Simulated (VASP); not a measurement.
# YIn (P4/mmm) in VASP: a series of runs

YIn is run at these levels: LDA; tasks: single point.

Program: VASP 6.6.1. These are calculated values, not measurements. Logs are shortened: lines on timing, memory, paths and dates and some standing lists are left out, and cuts for length are marked.

## 1. The cell of the first run

The structure is tetragonal, space group P4/mmm (No. 123). Conventional cell: a = 3.542 Å, b = 3.542 Å, c = 4.195 Å, α = 90.00°, β = 90.00°, γ = 90.00°. Within 4.3 Å of Y (site symmetry 4/mmm) lie 8 In at 3.27 Å and 6 Y at 3.54 to 4.19 Å. In (site symmetry 4/mmm) has 8 Y at 3.27 Å and 6 In at 3.54 to 4.19 Å within 4.3 Å.

## 2. Single point, LDA, collinear spin

INCAR reads:

```
ALGO = Normal
EDIFF = 1E-7
ENCUT = 520
GGA = CA
ISIF = 2
ISMEAR = -1
ISPIN = 2
LASPH = T
LCHARG = F
LMAXMIX = 4
LORBIT = 11
LREAL = F
LWAVE = F
MAGMOM = 0.3 0
NBANDS = 23
NELM = 150
NUPDOWN = 0.3
PREC = Accurate
SIGMA = 0.03
```

KPOINTS reads:

```
k-points
0
Gamma
  11 11 9
```

POSCAR reads:

```
YIn
1.0
    3.5424350136      0.0000000000      0.0000000000
    0.0000000000      3.5424350136      0.0000000000
    0.0000000000      0.0000000000      4.1949607700
Y In
1 1
Direct
    0.0000000000      0.0000000000      0.0000000000
    0.5000000000      0.5000000000      0.5000000000
```

Potentials or basis: VASP PAW LDA potentials, release 64 (Y_sv, In_d).

Run with:

```bash
$ cat potpaw_LDA.64/Y_sv/POTCAR potpaw_LDA.64/In_d/POTCAR > POTCAR
$ mpirun -np 1 vasp_std > vasp.out
```

OUTCAR:

```text
EDIFF = 1E-7
   ENCUT = 520
   GGA = CA
   ISIF = 2
   ISMEAR = -1
   ISPIN = 2
   LASPH = T
   LORBIT = 11
   LREAL = F
   NELM = 150
   NUPDOWN = 0.3
   PREC = Accurate

 ion  position               nearest neighbor table
   1  0.000  0.000  0.000-   2 3.27   2 3.27   2 3.27   2 3.27   2 3.27   2 3.27   2 3.27   2 3.27

   2  0.500  0.500  0.500-   1 3.27   1 3.27   1 3.27   1 3.27   1 3.27   1 3.27   1 3.27   1 3.27

  LATTYP: Found a simple tetragonal cell.
 ALAT       =     3.5424350136
 C/A-ratio  =     1.1842026047

  Lattice vectors:

 A1 = (   3.5424350136,   0.0000000000,   0.0000000000)
 A2 = (   0.0000000000,   3.5424350136,   0.0000000000)
 A3 = (   0.0000000000,   0.0000000000,   4.1949607700)

Analysis of symmetry for initial positions (statically):
=====================================================================
 Subroutine PRICEL returns:
 Original cell was already a primitive cell.

 Routine SETGRP: Setting up the symmetry group for a
 simple tetragonal supercell.

 Subroutine GETGRP returns: Found 16 space group operations
 (whereof 16 operations were pure point group operations)
 out of a pool of 16 trial point group operations.

The static configuration has the point symmetry D_4h.

Analysis of symmetry for dynamics (positions and initial velocities):
=====================================================================
 Subroutine PRICEL returns:
 Original cell was already a primitive cell.

 Routine SETGRP: Setting up the symmetry group for a
 simple tetragonal supercell.

 Subroutine GETGRP returns: Found 16 space group operations
 (whereof 16 operations were pure point group operations)
 out of a pool of 16 trial point group operations.

The dynamic configuration has the point symmetry D_4h.

Analysis of structural, dynamic, and magnetic symmetry:
=====================================================================
 Subroutine PRICEL returns:
 Original cell was already a primitive cell.

 Routine SETGRP: Setting up the symmetry group for a
 simple tetragonal supercell.

 Subroutine GETGRP returns: Found 16 space group operations
 (whereof 16 operations were pure point group operations)
 out of a pool of 16 trial point group operations.

The overall configuration has the point symmetry D_4h.

 Subroutine INISYM returns: Found 16 space group operations
 (whereof 16 operations are pure point group operations),
 and found     1 'primitive' translations
[... 110 lines left out ...]
   ISMEAR =    -1;   SIGMA  =   0.03  broadening in eV -4-tet -1-fermi 0-gaus
   EFERMI_NEDOS =   21; number of points for ismear=-14 and -15
   IALGO  =     38    algorithm
   IMIX   =      4    mixing-type and parameters
     AMIX     =   0.40;   BMIX     =  1.00
     AMIX_MAG =   1.60;   BMIX_MAG =  1.00
  volume/ion in A,a.u.               =      26.32       177.62
  Fermi-wavevector in a.u.,A,eV,Ry     =   1.259993  2.381041 21.600358  1.587582
  Thomas-Fermi vector in A             =   2.393525
   LORBIT       =     11    0 simple, 1 ext, 2 COOP (PROOUT), +10 PAW based schemes
   GGA     = CA    functional components
   LHFCALC =     F    Hartree Fock is set to
   AEXX    =    0.0000 exact exchange contribution
   IVDW    =     0    specifies the selected vdW correction
   LEPSILON=     F    determine dielectric tensor
   LRPA    =     F    only Hartree local field effects (RPA)
 spin polarized calculation
  energy-cutoff  :      520.00
  volume of cell :       52.64
 maximum number of plane-waves:      1434
 NGX is ok and might be reduce to    28

 number of electron      24.0000004 magnetization       0.3000000

 Free energy of the ion-electron system (eV)
  ---------------------------------------------------
  ext. energy  EPLUGINS =         0.00000000
  ---------------------------------------------------
  free energy    TOTEN  =       -11.27966808 eV

  energy without entropy =      -11.27523062  energy(sigma->0) =      -11.27744935

 E-fermi :   5.5927     XC(G=0): -10.5368

 val. band max:        5.9072721908   @ k =   0.1818   0.1818   0.1111
 cond. band min:       5.6029968866   @ k =   0.0909   0.0000   0.0000
 fundamental gap:     -0.3042753042
 Fermi energy:         5.9266624026

 spin component 1

 k-point     1 :       0.0000    0.0000    0.0000
  band No.  band energies     occupation
      1     -36.9322      1.00000
      2     -17.0632      1.00000
      3     -16.9026      1.00000
      4     -16.9026      1.00000
      5      -8.5928      1.00000
      6      -8.4979      1.00000
[... 613 lines left out ...]
     22      17.8334      0.00000
     23      18.7944      0.00000

 [... further k-points ...]

 spin component 2

 k-point     1 :       0.0000    0.0000    0.0000
  band No.  band energies     occupation
      1     -36.8612      1.00000
      2     -16.9996      1.00000
      3     -16.8074      1.00000
      4     -16.8074      1.00000
      5      -8.5846      1.00000
      6      -8.4910      1.00000
[... 613 lines left out ...]
     22      17.9104      0.00000
     23      18.8868      0.00000

 [... further k-points ...]
[... 5 lines left out ...]
  --------------------------------------------------------------------------------------
  -------------------------------------------------------------------------------------
  Total       -1.4388607     -1.4388607     -1.1601528      0.0000000      0.0000000      0.0000000
  in kB      -43.7922901    -43.7922901    -35.3097037      0.0000000      0.0000000      0.0000000
  external PRESSURE =     -40.9647613 kB  Pullay stress =       0.0000000 kB

 VOLUME and BASIS-vectors are now :
 -----------------------------------------------------------------------------
  energy-cutoff  :      520.00
  volume of cell :       52.64
      direct lattice vectors                 reciprocal lattice vectors
     3.542435014  0.000000000  0.000000000     0.282291699  0.000000000  0.000000000
     0.000000000  3.542435014  0.000000000     0.000000000  0.282291699  0.000000000
     0.000000000  0.000000000  4.194960770     0.000000000  0.000000000  0.238381252

 POSITION                                       TOTAL-FORCE (eV/Angst)
 -----------------------------------------------------------------------------------
      0.00000      0.00000      0.00000         0.000000      0.000000      0.000000
      1.77122      1.77122      2.09748         0.000000      0.000000      0.000000
 -----------------------------------------------------------------------------------
    total drift:                                0.000000      0.000000      0.000000

  FREE ENERGIE OF THE ION-ELECTRON SYSTEM (eV)
  ---------------------------------------------------
  free  energy   TOTEN  =       -11.2796680751 eV

  energy  without entropy=      -11.2752306209  energy(sigma->0) =      -11.27744935

 total charge

# of ion       s       p       d       f       tot
--------------------------------------------------
    1        2.205   6.282   1.003   0.016   9.506
    2        0.929   0.759   9.823   0.000  11.511
--------------------------------------------------
tot          3.135   7.041  10.826   0.016  21.017

 magnetization (x)

# of ion       s       p       d       f       tot
--------------------------------------------------
    1        0.007   0.016   0.151   0.001   0.175
    2       -0.001   0.016   0.004   0.000   0.020
--------------------------------------------------
tot          0.006   0.033   0.155   0.001   0.194
```

OSZICAR:

```text
N       E                     dE             d eps       ncg     rms          rms(c)
DAV:   1     0.170866186178E+03    0.17087E+03   -0.11441E+04  9853   0.123E+03
DAV:   2     0.928769532874E+00   -0.16994E+03   -0.16291E+03 10164   0.338E+02
DAV:   3    -0.112699152937E+02   -0.12199E+02   -0.12036E+02 12005   0.784E+01
DAV:   4    -0.117728841018E+02   -0.50297E+00   -0.50108E+00 12687   0.140E+01
DAV:   5    -0.117880866979E+02   -0.15203E-01   -0.15201E-01 12599   0.234E+00    0.251E+01
DAV:   6    -0.113572628842E+02    0.43082E+00   -0.40556E-01 11277   0.439E+00    0.164E+01
DAV:   7    -0.112958648123E+02    0.61398E-01   -0.44246E-01 13413   0.481E+00    0.384E+00
DAV:   8    -0.112835669594E+02    0.12298E-01   -0.50699E-02 11056   0.124E+00    0.163E+00
DAV:   9    -0.112797996037E+02    0.37674E-02   -0.20084E-02 12047   0.101E+00    0.391E-01
DAV:  10    -0.112796480695E+02    0.15153E-03   -0.18536E-03 11852   0.248E-01    0.131E-01
DAV:  11    -0.112796731744E+02   -0.25105E-04   -0.15194E-04 12117   0.773E-02    0.926E-02
DAV:  12    -0.112796686499E+02    0.45245E-05   -0.38265E-05 13103   0.374E-02    0.191E-02
DAV:  13    -0.112796682378E+02    0.41211E-06   -0.30943E-06 13034   0.131E-02    0.146E-02
DAV:  14    -0.112796680822E+02    0.15560E-06   -0.64072E-07 11039   0.541E-03    0.250E-03
DAV:  15    -0.112796680751E+02    0.71022E-08   -0.48129E-08  7216   0.141E-03
   1 F= -.11279668E+02 E0= -.11277449E+02  d E =-.443745E-02  mag=     0.3000
```

stdout:

```text
POSCAR found type information on POSCAR Y In
 POSCAR found :  2 types and       2 ions
 scaLAPACK will be used
 LDA part: xc-table for (Slater(with rela. corr.)+CA(PZ))
 , standard interpolation
 POSCAR, INCAR and KPOINTS ok, starting setup
 FFT: planning ... GRIDC
 FFT: planning ... GRID_SOFT
 FFT: planning ... GRID
 WAVECAR not read
 entering main loop
```

It took 96 s on 1 thread of Intel Xeon 6975P-C (Granite Rapids), shared host; peak memory 0.33 GiB.

Results:

```yaml
Free_energy: -11.2797 eV
Pressure: -4.1 GPa
Net_moment: 0.30 μB per cell
Site_moments: Y +0.17; In +0.02 μB
Valence_electrons_inside_the_program's_atomic_spheres: Y 9.51; In 11.51
```

Stress tensor (GPa, compression positive):
```
-4.38  0.00  0.00
 0.00 -4.38  0.00
 0.00  0.00 -3.53
```

Caveat: the cell stands under tension; spin-orbit coupling is left out, which moves the levels of the heavy elements; the total moment is fixed, so each spin has its own Fermi level and the state may be an excited one.

## 3. Single point, LDA, collinear spin

INCAR reads:

```
SYSTEM = YIn
ALGO = Normal
EDIFF = 1E-6
ENCUT = 520
ISIF = 2
ISMEAR = -1
ISPIN = 2
LASPH = .TRUE.
LCHARG = .TRUE.
LELF = .TRUE.
LMAXMIX = 4
LORBIT = 11
LREAL = .FALSE.
LVHAR = .TRUE.
LWAVE = .FALSE.
MAGMOM = 1.2 0
NBANDS = 23
NELM = 150
NUPDOWN = 1.2
PREC = Accurate
SIGMA = 0.03
```

KPOINTS reads:

```
k-points
0
G
  11 11 9
  0 0 0
```

POSCAR is that of step 2.

Potentials or basis: VASP PAW LDA potentials, release 64 (Y_sv, In_d).

Run with:

```bash
$ cat potpaw_LDA.64/Y_sv/POTCAR potpaw_LDA.64/In_d/POTCAR > POTCAR
$ mpirun -np 1 vasp_std > vasp.out
```

It took 92 s on 1 thread of Intel Xeon 6975P-C (Granite Rapids), shared host; peak memory 0.33 GiB.

The run converged. Its results:

```yaml
Free_energy: -10.9559 eV
Pressure: -3.0 GPa
Net_moment: 1.20 μB per cell
Site_moments: Y +0.59; In +0.16 μB
Valence_electrons_inside_the_program's_atomic_spheres: Y 9.53; In 11.50
```

Stress tensor (GPa, compression positive):
```
-3.35  0.00  0.00
 0.00 -3.35  0.00
 0.00  0.00 -2.19
```

Caveat: spin-orbit coupling is left out, which moves the levels of the heavy elements; the total moment is fixed, so each spin has its own Fermi level and the state may be an excited one.

## 4. Single point, LDA, collinear spin

INCAR reads:

```
SYSTEM = YIn
ALGO = Normal
EDIFF = 1E-6
ENCUT = 520
ISIF = 2
ISMEAR = -1
ISPIN = 2
LASPH = .TRUE.
LCHARG = .FALSE.
LMAXMIX = 4
LORBIT = 11
LREAL = .FALSE.
LWAVE = .FALSE.
MAGMOM = 0.2 0.2
NBANDS = 23
NELM = 150
PREC = Accurate
SIGMA = 0.03
```

KPOINTS is that of step 3.

POSCAR is that of step 3.

Run with:

```bash
$ cat potpaw_LDA.64/Y_sv/POTCAR potpaw_LDA.64/In_d/POTCAR > POTCAR
$ mpirun -np 1 vasp_std > vasp.out
```

Wall time 94 s (1 thread of Intel Xeon 6975P-C (Granite Rapids), shared host); peak memory 0.32 GiB.

It converged, with:

```yaml
Free_energy: -11.3064 eV
Pressure: -4.2 GPa
Band_gap_on_the_k_mesh: zero (filled and empty bands overlap)
Net_moment: 0.00 μB per cell
Valence_electrons_inside_the_program's_atomic_spheres: Y 9.51; In 11.51
```

Stress tensor (GPa, compression positive):
```
-4.10  0.00  0.00
 0.00 -4.10  0.00
 0.00  0.00 -4.26
```

Levels at points of the mesh, in eV from the Fermi level:
Spin up:
```tsv
k point	band 9	band 10	band 11	band 12	band 13	band 14	band 15	band 16
(0.00, 0.00, 0.00)	-14.10	-7.99	-0.50	-0.21	1.26	3.40	3.40	4.21
```
Spin down:
```
           k point  band 9  band 10  band 11  band 12  band 13  band 14  band 15  band 16
(0.00, 0.00, 0.00)  -14.10    -7.99    -0.50    -0.21     1.26     3.40     3.40     4.21
```

Caveat: the cell stands under tension; spin-orbit coupling is left out, which moves the levels of the heavy elements.

## 5. The runs side by side

```tsv
fixed moment (μB)	pressure (GPa)	moment (μB)
0.3	-4.1	0.30
1.2	-3.0	1.20
-	-4.2	0.00
```

Alike in all rows: task single point; level LDA; potentials or basis VASP PAW LDA potentials, release 64 (Y_sv, In_d); spin collinear; cell as given; k mesh 11 × 11 × 9; cutoff (eV) 520; smearing fermi-dirac 0.03 eV.

Caveats: spin-orbit coupling is left out, which moves the levels of the heavy elements; the cell stands under tension (at least some runs); the total moment is fixed, so each spin has its own Fermi level and the state may be an excited one (at least some runs).

Absolute energies hang on the potentials; compare differences alone.
